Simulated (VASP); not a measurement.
Wanted: the native input for a VASP 6.6.1 run.

```yaml
Task: single point
Functional: PBE
Potentials_or_basis: VASP PAW PBE potentials, release 64 (C, N)
Cutoff: 600 eV
k_mesh: 6 × 6 × 6
Occupations: gaussian, width 0.1 eV
Spin: no spin polarisation
Dipole_correction: no
Further_INCAR_settings: ALGO = Normal; EDIFF = 1e-06; NBANDS = 22
```

The structure of C5N lies in POSCAR:

```
C5N
1.0
    0.0000000000      2.9139175111      2.9139175111
    2.9139175111      0.0000000000      2.9139175111
    2.9139175111      2.9139175111      0.0000000000
C N
5 1
Direct
    0.7500000000      0.7500000000      0.7500000000
    0.4037674998      0.4037674998      0.7886975006
    0.4037674998      0.7886975006      0.4037674998
    0.4037674998      0.4037674998      0.4037674998
    0.7886975006      0.4037674998      0.4037674998
    0.0000000000      0.0000000000      0.0000000000
```

The cell was generated, and may not be a known phase.

These files were run (other wordings do the same):

INCAR

```
PREC = Accurate ; ENCUT = 600
EDIFF = 1E-6 ; ISMEAR = 0
SIGMA = 0.1 ; LREAL = F
LASPH = T ; NELM = 120
ALGO = Normal ; ISIF = 2
LWAVE = F ; LCHARG = F
GGA = PE ; NBANDS = 22
GGA_COMPAT = F
```

KPOINTS

```
regular mesh
0
Gamma
  6 6 6
```

Potentials or basis: VASP PAW PBE potentials, release 64 (C, N).

The run is started by

```sh
$ cat potpaw_PBE.64/C/POTCAR potpaw_PBE.64/N/POTCAR > POTCAR
$ mpirun -np 1 vasp_std > vasp.out
```

It gave:

| Item | Value |
| --- | --- |
| Pressure | 0.3 GPa |
| Largest force | 0.138 eV/Å |
| Band gap on the k mesh | zero (an odd number of electrons rules out a gap without spin polarisation) |

Caveat: an odd number of electrons without spin polarisation forces a metal; a magnetic or distorted state may lie lower.

Wall time 22 s on 1 thread of Intel(R) Xeon(R) Processor (Emerald Rapids) (shared host), peak memory 0.2 GiB.
